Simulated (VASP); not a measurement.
# SnTe (F-43m) in VASP: further runs, part 2 of 2

VASP 6.6.1. The steps go on from the part before.

## Step 3: Relaxation of cell and atoms, PBEsol

This run uses another cell than the first one, of 32.28 Å³/atom.

INCAR reads:

```
ALGO     = Normal         # electronic algorithm
EDIFF    = 1E-7           # SCF threshold, eV
EDIFFG   = -0.01          # ionic threshold
ENCUT    = 500            # plane-wave cutoff, eV
GGA      = PS             # functional
GGA_COMPAT= False        
IBRION   = 2              # ionic algorithm
ISIF     = 3              # what is computed and relaxed
ISMEAR   = -1             # smearing method
LASPH    = True           # aspherical terms in the spheres
LCHARG   = False          # write CHGCAR
LREAL    = False          # projectors in reciprocal space
LWAVE    = False          # write WAVECAR
NELM     = 120            # most SCF steps
NELMIN   = 4            
NSW      = 100            # ionic steps
PREC     = Accurate       # precision mode
SIGMA    = 0.03           # smearing width, eV
```

KPOINTS reads:

```
k-points
0
Gamma
  6 6 6
```

POSCAR reads:

```
SnTe
1.0
    0.0000000000      3.1839712645      3.1839712645
    3.1839712645      0.0000000000      3.1839712645
    3.1839712645      3.1839712645      0.0000000000
Sn Te
1 1
Direct
    0.0000000000      0.0000000000      0.0000000000
    0.2500000000      0.2500000000      0.2500000000
```

Potentials or basis: VASP PAW PBE potentials, release 64 (Sn_d, Te).

Started as:

```console
$ cat potpaw_PBE.64/Sn_d/POTCAR potpaw_PBE.64/Te/POTCAR > POTCAR
$ mpirun -np 1 vasp_std > vasp.out
```

OUTCAR:

```text
EDIFF = 1E-7
   EDIFFG = -0.01
   ENCUT = 500
   GGA = PS
   IBRION = 2
   ISIF = 3
   ISMEAR = -1
   LASPH = True
   LREAL = False
   NELM = 120
   NELMIN = 4
   NSW = 100
   PREC = Accurate

 ion  position               nearest neighbor table
   1  0.000  0.000  0.000-   2 2.76   2 2.76   2 2.76   2 2.76
   2  0.250  0.250  0.250-   1 2.76   1 2.76   1 2.76   1 2.76

  LATTYP: Found a face centered cubic cell.
 ALAT       =     6.3679425290

  Lattice vectors:

 A1 = (   0.0000000000,   3.1839712645,   3.1839712645)
 A2 = (   3.1839712645,   0.0000000000,   3.1839712645)
 A3 = (   3.1839712645,   3.1839712645,   0.0000000000)

Analysis of symmetry for initial positions (statically):
=====================================================================
 Subroutine PRICEL returns:
 Original cell was already a primitive cell.

 Routine SETGRP: Setting up the symmetry group for a
 face centered cubic supercell.

 Subroutine GETGRP returns: Found 24 space group operations
 (whereof 24 operations were pure point group operations)
 out of a pool of 48 trial point group operations.

The static configuration has the point symmetry T_d .

Analysis of symmetry for dynamics (positions and initial velocities):
=====================================================================
 Subroutine PRICEL returns:
 Original cell was already a primitive cell.

 Routine SETGRP: Setting up the symmetry group for a
 face centered cubic supercell.

 Subroutine GETGRP returns: Found 24 space group operations
 (whereof 24 operations were pure point group operations)
 out of a pool of 48 trial point group operations.

The dynamic configuration has the point symmetry T_d .

 Subroutine INISYM returns: Found 24 space group operations
 (whereof 24 operations are pure point group operations),
 and found     1 'primitive' translations

----------------------------------------------------------------------------------------

                                     Primitive cell

  volume of cell :      64.5561

  direct lattice vectors                    reciprocal lattice vectors
     0.000000000  3.183971264  3.183971264    -0.157036593  0.157036593  0.157036593
     3.183971264  0.000000000  3.183971264     0.157036593 -0.157036593  0.157036593
     3.183971264  3.183971264  0.000000000     0.157036593  0.157036593 -0.157036593
[... 94 lines left out ...]
     AMIX     =   0.40;   BMIX     =  1.00
     AMIX_MAG =   1.60;   BMIX_MAG =  1.00
  volume/ion in A,a.u.               =      32.28       217.82
  Fermi-wavevector in a.u.,A,eV,Ry     =   1.107743  2.093331 16.695636  1.227095
  Thomas-Fermi vector in A             =   2.244261
   LORBIT       =      0    0 simple, 1 ext, 2 COOP (PROOUT), +10 PAW based schemes
   GGA     = PS    functional components
   LHFCALC =     F    Hartree Fock is set to
   AEXX    =    0.0000 exact exchange contribution
   IVDW    =     0    specifies the selected vdW correction
   LEPSILON=     F    determine dielectric tensor
   LRPA    =     F    only Hartree local field effects (RPA)
 conjugate gradient relaxation of ions
 non-spin polarized calculation
  energy-cutoff  :      500.00
  volume of cell :       64.56
 maximum number of plane-waves:      1676
 NGX is ok and might be reduce to    36

--------------------------------------- Ionic step        1  -------------------------------------------

 number of electron      20.0000002 magnetization

 Free energy of the ion-electron system (eV)
  ---------------------------------------------------
  ext. energy  EPLUGINS =         0.00000000
  ---------------------------------------------------
  free energy    TOTEN  =        -6.69564480 eV

  energy without entropy =       -6.69031893  energy(sigma->0) =       -6.69298187

 E-fermi :   6.9431     XC(G=0):  -9.2857

 val. band max:        6.9031782533   @ k =  -0.3333   0.3333   0.1667
 cond. band min:       6.9878390352   @ k =  -0.3333   0.5000   0.1667
 fundamental gap:      0.0846607819
 Fermi energy:         6.9431038538

 k-point     1 :       0.0000    0.0000    0.0000
  band No.  band energies     occupation
      1     -15.1460      2.00000
      2     -15.1460      2.00000
      3     -15.1460      2.00000
      4     -15.0910      2.00000
      5     -15.0910      2.00000
      6      -7.1356      2.00000
      7       3.0238      2.00000
      8       4.0314      2.00000
      9       4.0314      2.00000
     10       4.0314      2.00000
     11       7.4801      0.00000
     12       7.4801      0.00000
     13       7.4801      0.00000
     14      10.7344      0.00000
[... 360 lines left out ...]
--------------------------------------- Ionic step        4  -------------------------------------------

 number of electron      20.0000011 magnetization

 Free energy of the ion-electron system (eV)
  ---------------------------------------------------
  ext. energy  EPLUGINS =         0.00000000
  ---------------------------------------------------
  free energy    TOTEN  =        -7.62232025 eV

  energy without entropy =       -7.62066758  energy(sigma->0) =       -7.62149391

 E-fermi :   3.4768     XC(G=0):  -7.8629

 val. band max:        3.4090763217   @ k =  -0.3333   0.5000   0.1667
 cond. band min:       3.4928167818   @ k =   0.5000   0.5000   0.0000
 fundamental gap:      0.0837404601
 Fermi energy:         3.4768066869

 k-point     1 :       0.0000    0.0000    0.0000
  band No.  band energies     occupation
      1     -18.1673      2.00000
      2     -18.1673      2.00000
      3     -18.1673      2.00000
      4     -18.1543      2.00000
      5     -18.1543      2.00000
      6      -8.3146      2.00000
      7      -1.5220      2.00000
      8       1.4727      2.00000
      9       1.4727      2.00000
     10       1.4727      2.00000
     11       4.4835      0.00000
     12       4.4835      0.00000
     13       4.4835      0.00000
     14       7.4926      0.00000
[... 282 lines left out ...]
  FREE ENERGIE OF THE ION-ELECTRON SYSTEM (eV)
  ---------------------------------------------------
  free  energy   TOTEN  =        -7.6223202452 eV

  energy  without entropy=       -7.6206675761  energy(sigma->0) =       -7.62149391

 reached required accuracy - stopping structural energy minimisation
```

OSZICAR:

```text
N       E                     dE             d eps       ncg     rms          rms(c)
DAV:   1     0.127534525197E+03    0.12753E+03   -0.94205E+03   448   0.160E+03
DAV:   2     0.538652729465E+01   -0.12215E+03   -0.12050E+03   454   0.370E+02
DAV:   3    -0.642496314214E+01   -0.11811E+02   -0.11701E+02   586   0.103E+02
[... 42 lines left out ...]
DAV:   5    -0.762232165261E+01    0.42458E-04   -0.21003E-05   664   0.375E-02    0.170E-02
DAV:   6    -0.762231956577E+01    0.20868E-05   -0.58720E-06   502   0.356E-02    0.249E-03
DAV:   7    -0.762232000862E+01   -0.44285E-06   -0.43636E-07   496   0.672E-03    0.161E-03
DAV:   8    -0.762232029044E+01   -0.28182E-06   -0.10515E-07   374   0.265E-03    0.435E-04
DAV:   9    -0.762232024518E+01    0.45261E-07   -0.27363E-08   356   0.124E-03
   4 F= -.76223202E+01 E0= -.76214939E+01  d E =-.926675E+00
```

It took 58 s on 1 thread of Intel Xeon 8481C, shared host; peak memory 0.22 GiB.

What came out:

- Free energy: -7.6223 eV
- Relaxed volume: 44.50 Å³/atom
- Relaxed cell: a = 5.012 Å, b = 5.012 Å, c = 5.012 Å, α = 60.00°, β = 60.00°, γ = 60.00°
- Space group after relaxing (to 0.1 Å): F-43m (No. 216)
- Energy gained by relaxing: 463.3 meV/atom
- Ionic steps: 4
- Pressure after relaxing: 0.0 GPa
- Band gap on the k mesh: 0.08 eV (least direct gap 0.69 eV)

The path:
```tsv
step	energy change (eV)	largest force (eV/Å)	pressure (GPa)	volume (Å³)
1	0.0000	0.0000	15.88	64.56
2	-0.8411	0.0000	-2.45	99.31
3	-0.9262	0.0000	0.21	88.23
4	-0.9267	0.0000	-0.01	89.00
```

Final structure:
```yaml
crystal:
  lattice:
    - [0.00000, 3.54368, 3.54368]
    - [3.54368, 0.00000, 3.54368]
    - [3.54368, 3.54368, 0.00000]
  atoms:
    - { symbol: Sn, position: [0.00000, 0.00000, 0.00000] }
    - { symbol: Te, position: [0.25000, 0.25000, 0.25000] }
```

Levels at points of the mesh, in eV from the valence-band top:
| k point | band 7 | band 8 | band 9 | band 10 | band 11 | band 12 | band 13 | band 14 |
| --- | --- | --- | --- | --- | --- | --- | --- | --- |
| (0.00, 0.00, 0.00) | -4.93 | -1.94 | -1.94 | -1.94 | 1.07 | 1.07 | 1.07 | 4.08 |
| (0.50, 0.00, 0.00) | -7.05 | -2.51 | -2.51 | -2.01 | 1.91 | 1.91 | 3.72 | 5.64 |
| (0.50, 0.50, 0.00) | -7.44 | -3.23 | -3.23 | -0.61 | 0.08 | 4.21 | 4.21 | 5.54 |

Caveat: the volume moved by over 15 % at a fixed basis, so the end points are rough; the structure was generated, so it needn't be the stable form of SnTe; semilocal functionals underestimate gaps, and a narrow one can read as zero; the PAW data sets were made with another functional, which shifts forces and pressure a little; spin-orbit coupling is left out, which moves the levels of the heavy elements.
